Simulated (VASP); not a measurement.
Input of a VASP 6.6.1 run:

File INCAR:

```
SYSTEM = Li
PREC = Accurate
ENCUT = 520
EDIFF = 1E-8
ISMEAR = -1
SIGMA = 0.05
LREAL = .False.
LASPH = .True.
NELM = 60
ALGO = Normal
ISIF = 2
LWAVE = .False.
LCHARG = .False.
GGA = PS
LEFG = .True.
NBANDS = 12
```

File KPOINTS:

```
Automatic mesh
0
Gamma
  12 12 12
  0 0 0
```

The input POSCAR:

```
Li
1.0
    1.5400926188      0.8891728880      7.5373702775
   -1.5400926188      0.8891728880      7.5373702775
    0.0000000000     -1.7783457762      7.5373702775
Li
3
Direct
    0.0000000000      0.0000000000      0.0000000000
    0.2220000000      0.2220000000      0.2220000000
    0.7780000000      0.7780000000      0.7780000000
```

Potentials or basis: VASP PAW PBE potentials, release 64 (Li_sv).

Run with:

```console
$ cat potpaw_PBE.64/Li_sv/POTCAR > POTCAR
$ mpirun -np 1 vasp_std > vasp.out
```

(1) What does it give for the band gap on the k mesh?

(2) What does it give for the largest force?

Answers

(1) zero (an odd number of electrons rules out a gap without spin polarisation).

(2) 0.010 eV/Å.

Caveat: without QUAD_EFG the Cq values of the log hold for a quadrupole moment of 1 mb, not for the nuclei; the PAW data sets were made with another functional, which shifts forces and pressure a little.

Time and hardware: a run of the VASP calculation behind this (3 atoms in its input) needed 7.9 min of wall time on one MPI rank of Intel Xeon 6975P-C (Granite Rapids). The host was shared with other jobs.
